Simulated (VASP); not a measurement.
A run of VASP 6.6.1:

The input INCAR:

```
SYSTEM = YSi2
ALGO = Normal ; EDIFF = 1E-6
ENCUT = 520 ; GGA = PS
ISIF = 2 ; ISMEAR = 1
LASPH = .TRUE. ; LCHARG = .FALSE.
LREAL = .FALSE. ; LWAVE = .FALSE.
NBANDS = 16 ; NELM = 100
PREC = Accurate ; SIGMA = 0.35
```

Contents of KPOINTS:

```
k-points
0
G
  12 12 12
  0 0 0
```

The input POSCAR:

```
YSi2
1.0
    3.8496717696      0.0000000000      0.0000000000
   -1.9248358848      3.3339135488      0.0000000000
    0.0000000000      0.0000000000      4.1718892968
Y Si
1 2
Direct
    0.0000000000      0.0000000000      0.0000000000
    0.3333333333      0.6666666667      0.5000000000
    0.6666666667      0.3333333333      0.5000000000
```

Potentials or basis: VASP PAW PBE potentials, release 64 (Y_sv, Si).

The run is started by

```bash
$ cat potpaw_PBE.64/Y_sv/POTCAR potpaw_PBE.64/Si/POTCAR > POTCAR
$ mpirun -np 1 vasp_std > vasp.out
```

Hardware: 1 thread of AMD EPYC 7R13, with other jobs on the host.

Question: Estimate the wall time of this run.

Answer: Run time: 3.1 min on 1 thread of AMD EPYC 7R13 (shared host), peak memory 0.28 GiB. Counts: scf iterations 13, k points 133.
